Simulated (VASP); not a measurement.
The system is Nd2Hf2F.

```xyz
5
Lattice="3.9204 0.0000 0.0000 0.0000 3.9204 0.0000 0.0000 0.0000 8.9040" Properties=species:S:1:pos:R:3 pbc="T T T"
Nd    1.9602    1.9602    1.7850
Nd    1.9602    1.9602    7.1190
Hf    0.0000    1.9602    4.4520
Hf    1.9602    0.0000    4.4520
F     0.0000    0.0000    0.0000
```

The cell was generated, and may not be a known phase.

| Property | Result |
| --- | --- |
| Program | VASP 6.6.1 |
| Task | relaxation of cell and atoms |
| Functional | PBE |
| Potentials or basis | VASP PAW PBE potentials, release 64 (Nd_3, Hf_pv, F), 4f in core |
| Cutoff | 600 eV |
| k mesh | 10 × 10 × 4 |
| Occupations | gaussian, width 0.1 eV |
| Spin | no spin polarisation |

At the start: pressure 0.4 GPa; volume 27.37 Å³/atom.

How do energy, volume and symmetry change on relaxing?

Over 7 steps the energy falls by 2.9 meV/atom and the volume is 27.45 Å³/atom (+0.3 %); space group P4/mmm (No. 123, to 0.1 Å) before and after.

The path:
| step | energy change (eV) | largest force (eV/Å) | pressure (GPa) | volume (Å³) |
| --- | --- | --- | --- | --- |
| 1 | 0.0000 | 0.2097 | 0.38 | 136.85 |
| 2 | -0.0130 | 0.0401 | -0.21 | 138.12 |
| 3 | -0.0131 | 0.0189 | -0.28 | 138.29 |
| 4 | -0.0141 | 0.0297 | 0.01 | 137.40 |
| 5 | -0.0141 | 0.0291 | -0.01 | 137.45 |
| 6 | -0.0142 | 0.0217 | 0.00 | 137.39 |
| 7 | -0.0143 | 0.0030 | 0.01 | 137.23 |

Final structure:
```cif
data_structure
_symmetry_space_group_name_H-M 'P 1'
_symmetry_Int_Tables_number 1
_cell_length_a 3.8999
_cell_length_b 3.8999
_cell_length_c 9.0231
_cell_angle_alpha 90.000
_cell_angle_beta 90.000
_cell_angle_gamma 90.000
_cell_volume 137.23
loop_
_atom_site_label
_atom_site_type_symbol
_atom_site_fract_x
_atom_site_fract_y
_atom_site_fract_z
_atom_site_occupancy
Nd1 Nd 0.50000 0.50000 0.19841 1
Nd2 Nd 0.50000 0.50000 0.80159 1
Hf1 Hf 0.00000 0.50000 0.50000 1
Hf2 Hf 0.50000 0.00000 0.50000 1
F1 F 0.00000 0.00000 0.00000 1
```

Caveat: the run has no spin polarisation.

Cost: the PBE cell relaxation behind this (5 atoms in its input) needed 25 min of wall time on one MPI rank of Intel Xeon Platinum 8375C (Ice Lake). The command was `mpirun -np 1 vasp_std > vasp.out`. The host was shared with other jobs, which can slow a run.
